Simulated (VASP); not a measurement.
# LiSc (Fm-3m) in VASP: single point with PBE

Aim: the single point of LiSc with PBE.

Everything below comes from runs of VASP 6.6.1. Logs are shortened: lines on timing, memory, paths and dates and some standing lists are left out, and cuts for length are marked.

**1. The cell of the first run**

It takes space group Fm-3m (No. 225, cubic). Conventional cell: a = 5.101 Å, b = 5.101 Å, c = 5.101 Å, α = 90.00°, β = 90.00°, γ = 90.00°. Within 3.4 Å of Sc (site symmetry m-3m) lie 6 Li at 2.55 Å. Li (site symmetry m-3m) has 6 Sc at 2.55 Å within 3.4 Å.

**2. Single point, PBE**

The input, INCAR:

```
SYSTEM = LiSc
PREC = Accurate
ENCUT = 750
EDIFF = 1E-6
ISMEAR = -1
SIGMA = 0.1
LREAL = .False.
LASPH = .True.
NELM = 120
ALGO = Normal
ISIF = 2
LWAVE = .False.
LCHARG = .False.
GGA = PE
NBANDS = 14
GGA_COMPAT = .False.
```

The input, KPOINTS:

```
Automatic mesh
0
Gamma
  11 11 11
  0 0 0
```

The input, POSCAR:

```
LiSc
1.0
    0.0000000000      2.5502910000      2.5502910000
    2.5502910000      0.0000000000      2.5502910000
    2.5502910000      2.5502910000      0.0000000000
Sc Li
1 1
Direct
    0.0000000000      0.0000000000      0.0000000000
    0.5000000000      0.5000000000      0.5000000000
```

Potentials or basis: VASP PAW PBE potentials, release 64 (Sc_sv, Li_sv).

On the command line:

```bash
$ cat potpaw_PBE.64/Sc_sv/POTCAR potpaw_PBE.64/Li_sv/POTCAR > POTCAR
$ mpirun -np 1 vasp_std > vasp.out
```

OUTCAR:

```text
SYSTEM = LiSc
   PREC = Accurate
   ENCUT = 750
   EDIFF = 1E-6
   ISMEAR = -1
   LREAL = .False.
   LASPH = .True.
   NELM = 120
   ISIF = 2
   GGA = PE

 ion  position               nearest neighbor table
   1  0.000  0.000  0.000-   2 2.55   2 2.55   2 2.55   2 2.55   2 2.55   2 2.55
   2  0.500  0.500  0.500-   1 2.55   1 2.55   1 2.55   1 2.55   1 2.55   1 2.55

  LATTYP: Found a face centered cubic cell.
 ALAT       =     5.1005820000

  Lattice vectors:

 A1 = (   0.0000000000,   2.5502910000,   2.5502910000)
 A2 = (   2.5502910000,   0.0000000000,   2.5502910000)
 A3 = (   2.5502910000,   2.5502910000,   0.0000000000)

Analysis of symmetry for initial positions (statically):
=====================================================================
 Subroutine PRICEL returns:
 Original cell was already a primitive cell.

 Routine SETGRP: Setting up the symmetry group for a
 face centered cubic supercell.

 Subroutine GETGRP returns: Found 48 space group operations
 (whereof 48 operations were pure point group operations)
 out of a pool of 48 trial point group operations.

The static configuration has the point symmetry O_h .

Analysis of symmetry for dynamics (positions and initial velocities):
=====================================================================
 Subroutine PRICEL returns:
 Original cell was already a primitive cell.

 Routine SETGRP: Setting up the symmetry group for a
 face centered cubic supercell.

 Subroutine GETGRP returns: Found 48 space group operations
 (whereof 48 operations were pure point group operations)
 out of a pool of 48 trial point group operations.

The dynamic configuration has the point symmetry O_h .

 Subroutine INISYM returns: Found 48 space group operations
 (whereof 48 operations are pure point group operations),
 and found     1 'primitive' translations

----------------------------------------------------------------------------------------

                                     Primitive cell

  volume of cell :      33.1741

  direct lattice vectors                    reciprocal lattice vectors
     0.000000000  2.550291000  2.550291000    -0.196056058  0.196056058  0.196056058
     2.550291000  0.000000000  2.550291000     0.196056058 -0.196056058  0.196056058
     2.550291000  2.550291000  0.000000000     0.196056058  0.196056058 -0.196056058

  length of vectors
     3.606656120  3.606656120  3.606656120     0.339579053  0.339579053  0.339579053

  position of ions in fractional coordinates (direct lattice)
     0.000000000  0.000000000  0.000000000
     0.500000000  0.500000000  0.500000000

  ion indices of the primitive-cell ions
   primitive index   ion index
                 1           1
                 2           2

----------------------------------------------------------------------------------------

 KPOINTS: Automatic mesh

Automatic generation of k-mesh.
 Grid dimensions read from file:
 generate k-points for:   11   11   11

 Generating k-lattice:

  Cartesian coordinates                     Fractional coordinates (reciprocal lattice)
    -0.017823278  0.017823278  0.017823278     0.090909091  0.000000000  0.000000000
     0.017823278 -0.017823278  0.017823278     0.000000000  0.090909091  0.000000000
     0.017823278  0.017823278 -0.017823278     0.000000000  0.000000000  0.090909091

  Length of vectors
     0.030870823  0.030870823  0.030870823

  Shift w.r.t. Gamma in fractional coordinates (k-lattice)
     0.000000000  0.000000000  0.000000000

 Subroutine IBZKPT returns following result:
 ===========================================

 Found     56 irreducible k-points:

 Following reciprocal coordinates:
            Coordinates               Weight
  0.000000  0.000000  0.000000      1.000000
  0.090909  0.000000  0.000000      8.000000
  0.181818  0.000000  0.000000      8.000000
  0.272727  0.000000  0.000000      8.000000
  0.363636  0.000000  0.000000      8.000000
  0.454545  0.000000  0.000000      8.000000
[... 16 lines left out ...]
 -0.272727  0.181818  0.000000     24.000000
 -0.181818  0.181818  0.000000     12.000000
 [... further k-points ...]
   k-points           NKPTS =     56   k-points in BZ     NKDIM =     56   number of bands    NBANDS=     14
   number of dos      NEDOS =    301   number of ions     NIONS =      2
   total plane-waves  NPLWV =  32768
   dimension x,y,z NGX =    32 NGY =   32 NGZ =   32
   dimension x,y,z NGXF=    64 NGYF=   64 NGZF=   64
   ions per type =               1   1
   NGX,Y,Z   is equivalent  to a cutoff of  14.75, 14.75, 14.75 a.u.
   NGXF,Y,Z  is equivalent  to a cutoff of  29.50, 29.50, 29.50 a.u.
 SYSTEM =  LiSc
   PREC   = accura    normal or accurate (medium, high low for compatibility)
   ISTART =      0    job   : 0-new  1-cont  2-samecut
   ICHARG =      2    charge: 1-file 2-atom 10-const
   ISPIN  =      1    spin polarized calculation?
   LNONCOLLINEAR =      F non collinear calculations
   LSORBIT =      F    spin-orbit coupling
   LASPH  =      T    aspherical Exc in radial PAW
   ENCUT  =  750.0 eV  55.12 Ry    7.42 a.u.   8.05  8.05  8.05*2*pi/ulx,y,z
   NELM   =    120;   NELMIN=  2; NELMDL= -5     # of ELM steps
   EDIFF  = 0.1E-05   stopping-criterion for ELM
   LREAL  =      F    real-space projection
   EDIFFG = 0.1E-04   stopping-criterion for IOM
   NSW    =      0    number of steps for IOM
   IBRION =     -1    ionic relax: 0-MD 1-quasi-New 2-CG
   NFREE  =      0    steps in history (QN), initial steepest desc. (CG)
   ISIF   =      2    stress and relaxation
   ISYM   =      2    0-nonsym 1-usesym 2-fastsym
   POTIM  = 0.5000    time-step for ionic-motion
   TEBEG  =    0.0;   TEEND  =   0.0 temperature during run
   PSTRESS=    0.0 pullay stress
   NELECT =      14.0000    total number of electrons
   NUPDOWN=      -1.0000    fix difference up-down
   EMIN   =  10.00;   EMAX   =-10.00  energy-range for DOS
   EFERMI =   0.00;   METHOD = LEGACY
   ISMEAR =    -1;   SIGMA  =   0.10  broadening in eV -4-tet -1-fermi 0-gaus
   EFERMI_NEDOS =   21; number of points for ismear=-14 and -15
   IALGO  =     38    algorithm
   IMIX   =      4    mixing-type and parameters
     AMIX     =   0.40;   BMIX     =  1.00
     AMIX_MAG =   1.60;   BMIX_MAG =  1.00
  volume/ion in A,a.u.               =      16.59       111.93
  Fermi-wavevector in a.u.,A,eV,Ry     =   1.227961  2.320509 20.516052  1.507887
  Thomas-Fermi vector in A             =   2.362904
   LORBIT       =      0    0 simple, 1 ext, 2 COOP (PROOUT), +10 PAW based schemes
   GGA     = PE    functional components
   LHFCALC =     F    Hartree Fock is set to
   AEXX    =    0.0000 exact exchange contribution
   IVDW    =     0    specifies the selected vdW correction
   LEPSILON=     F    determine dielectric tensor
   LRPA    =     F    only Hartree local field effects (RPA)
 non-spin polarized calculation
  energy-cutoff  :      750.00
  volume of cell :       33.17
 maximum number of plane-waves:      1565
   NGX = 17   NGY = 17   NGZ = 17

 number of electron      14.0000001 magnetization

 Free energy of the ion-electron system (eV)
  ---------------------------------------------------
  ext. energy  EPLUGINS =         0.00000000
  ---------------------------------------------------
  free energy    TOTEN  =        -6.66135714 eV

  energy without entropy =       -6.56982523  energy(sigma->0) =       -6.61559119

 E-fermi :   3.8311     XC(G=0):  -9.7937

 val. band max:        3.8300771826   @ k =   0.3636   0.0909   0.0000
 cond. band min:       3.8633976003   @ k =  -0.3636   0.3636   0.1818
 fundamental gap:      0.0333204177
 Fermi energy:         3.8310586418

 k-point     1 :       0.0000    0.0000    0.0000
  band No.  band energies     occupation
      1     -45.6263      2.00000
      2     -42.3539      2.00000
      3     -24.1932      2.00000
      4     -24.1932      2.00000
      5     -24.1932      2.00000
      6      -0.9977      2.00000
      7       5.1229      0.00000
      8       5.1229      0.00000
      9       5.1229      0.00000
     10       5.9963      0.00000
     11       5.9963      0.00000
     12      12.0015      0.00000
     13      12.0015      0.00000
     14      12.0015      0.00000

 k-point     2 :       0.0909    0.0000    0.0000
  band No.  band energies     occupation
      1     -45.6244      2.00000
      2     -42.3545      2.00000
      3     -24.2049      2.00000
      4     -24.1948      2.00000
      5     -24.1948      2.00000
      6      -0.8612      2.00000
      7       4.9558      0.00003
      8       5.1665      0.00000
      9       5.1665      0.00000
     10       5.9002      0.00000
     11       5.9002      0.00000
     12      11.8275      0.00000
     13      12.2395      0.00000
     14      12.2395      0.00000

 k-point     3 :       0.1818    0.0000    0.0000
  band No.  band energies     occupation
      1     -45.6192      2.00000
      2     -42.3561      2.00000
      3     -24.2363      2.00000
      4     -24.1993      2.00000
      5     -24.1993      2.00000
      6      -0.4707      2.00000
      7       4.5518      0.00148
      8       5.1295      0.00000
      9       5.1295      0.00000
     10       5.8554      0.00000
     11       5.8554      0.00000
     12      11.2224      0.00000
     13      12.8287      0.00000
     14      12.8287      0.00000
[... 324 lines left out ...]
 k-point    23 :      -0.2727    0.1818    0.0000
  band No.  band energies     occupation
      1     -45.6050      2.00000
      2     -42.3599      2.00000
      3     -24.2980      2.00000
      4     -24.2443      2.00000
      5     -24.2103      2.00000
      6       0.9876      2.00000
      7       3.6607      1.69205
      8       4.4386      0.00459
      9       4.7701      0.00017
     10       6.0978      0.00000
     11       7.0089      0.00000
     12       9.5567      0.00000
     13      10.9231      0.00000
     14      14.1593      0.00000

 k-point    24 :      -0.1818    0.1818    0.0000
  band No.  band energies     occupation
      1     -45.6105      2.00000
      2     -42.3585      2.00000
      3     -24.2729      2.00000
      4     -24.2305      2.00000
      5     -24.2033      2.00000
      6       0.3431      2.00000
      7       3.9794      0.36969
      8       4.7131      0.00030
      9       4.9718      0.00002
     10       5.7375      0.00000
     11       6.6297      0.00000
     12      10.8134      0.00000
     13      10.9952      0.00000
     14      14.5319      0.00000

 [... further k-points ...]

------------------------ aborting loop because EDIFF is reached ----------------------------------------

  FORCE on cell =-STRESS in cart. coord.  units (eV):
  Direction    XX          YY          ZZ          XY          YZ          ZX
  --------------------------------------------------------------------------------------
  -------------------------------------------------------------------------------------
  Total        3.2605447      3.2605447      3.2605447     -0.0000000      0.0000000     -0.0000000
  in kB      157.4713436    157.4713436    157.4713436     -0.0000000      0.0000000     -0.0000000
  external PRESSURE =     157.4713436 kB  Pullay stress =       0.0000000 kB

 VOLUME and BASIS-vectors are now :
 -----------------------------------------------------------------------------
  energy-cutoff  :      750.00
  volume of cell :       33.17
      direct lattice vectors                 reciprocal lattice vectors
     0.000000000  2.550291000  2.550291000    -0.196056058  0.196056058  0.196056058
     2.550291000  0.000000000  2.550291000     0.196056058 -0.196056058  0.196056058
     2.550291000  2.550291000  0.000000000     0.196056058  0.196056058 -0.196056058

 POSITION                                       TOTAL-FORCE (eV/Angst)
 -----------------------------------------------------------------------------------
      0.00000      0.00000      0.00000        -0.000000      0.000000     -0.000000
      2.55029      2.55029      2.55029         0.000000     -0.000000      0.000000
 -----------------------------------------------------------------------------------
    total drift:                                0.000000     -0.000000     -0.000000

  FREE ENERGIE OF THE ION-ELECTRON SYSTEM (eV)
  ---------------------------------------------------
  free  energy   TOTEN  =        -6.6613571434 eV

  energy  without entropy=       -6.5698252277  energy(sigma->0) =       -6.61559119
```

It took 25 s on 1 thread of Intel Xeon 8481C, shared host; peak memory 0.2 GiB.

What came out:

```
Free energy            : -6.6614 eV
Pressure               : 15.7 GPa
Band gap on the k mesh : zero (bands 7 and 8 overlap by 1.78 eV)
```

Levels at points of the mesh, in eV from the Fermi level:
| k point | band 5 | band 6 | band 7 | band 8 | band 9 | band 10 |
| --- | --- | --- | --- | --- | --- | --- |
| (0.00, 0.00, 0.00) | -28.02 | -4.83 | 1.29 | 1.29 | 1.29 | 2.17 |

Caveat: the cell stands under pressure.

The gap in the log of VASP goes by the Fermi energy; the results here count the filled bands.